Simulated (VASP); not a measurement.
Runs of VASP 6.6.1 on NaI. The structure is cubic, space group Pm-3m (No. 221). The conventional cell has a = 4.041 Å, b = 4.041 Å, c = 4.041 Å, α = 90.00°, β = 90.00°, γ = 90.00°. Within 4.6 Å of Na (site symmetry m-3m) lie 8 I at 3.50 Å and 6 Na at 4.04 Å. I (site symmetry m-3m) has 8 Na at 3.50 Å and 6 I at 4.04 Å within 4.6 Å. 

| level | potentials or basis | k mesh | cutoff (eV) | smearing | grid for exact exchange (PRECFOCK) | share of exact exchange | screening parameter | gap on the mesh (eV) | pressure (GPa) |
| --- | --- | --- | --- | --- | --- | --- | --- | --- | --- |
| PBEsol | VASP PAW PBE potentials, release 64 (Na_pv, I) | 4 × 4 × 4 | 500 | gaussian 0.01 eV | - | - | - | 2.19 | (c) |
| HSE06 | VASP PAW PBE potentials, release 64 (Na_pv, I) | 2 × 2 × 2 | 400 | gaussian 0.01 eV | Normal | 0.25 | 0.2079 1/Å | (b) | 3.6 |
| HSE06 | VASP PAW PBE potentials, release 64 (Na_pv, I) | 4 × 4 × 4 | 400 | fermi-dirac 0.001 eV | Normal | 0.25 | 0.2079 1/Å | 3.22 | 0.1 |
| LDA | VASP PAW LDA potentials, release 64 (Na_pv, I) | 4 × 4 × 4 | 500 | gaussian 0.01 eV | - | - | - | 2.03 | -1.5 |
| PBE-based screened hybrid with 10 % exact exchange | VASP PAW PBE potentials, release 64 (Na_pv, I) | 4 × 4 × 4 | 400 | gaussian 0.01 eV | Normal | 0.1 | 0.2078 1/Å | 2.65 | (a) |

Alike in all rows: task single point; no spin polarisation; cell as given.

Problem. Fill in the values left out.

Solution. (a) 0.3; (b) 3.25; (c) -0.4.

Caveats: some runs use coarse meshes; the structure was generated, so it needn't be the stable form of NaI; spin-orbit coupling is left out, which moves the levels of the heavy elements; the PAW data sets were made with another functional, which shifts forces and pressure a little (at least some runs).

A k mesh can miss the band edges, and the runs leave out spin-orbit coupling on I.

Cost: 5 timed runs behind this (inputs of 2 atoms) needed 6 s to 2.7 min of wall time each (median 18 s), on one MPI rank of AMD EPYC 7R13 (Zen 3). Of these: LDA single point, 6 s; PBEsol single point, 6.5 s; HSE06 single point (2 runs), 18 s to 2.7 min each. Launch command: `mpirun -np 1 vasp_std > vasp.out`. Each time covers all that its run computed. The hosts were shared, so the times are rough.
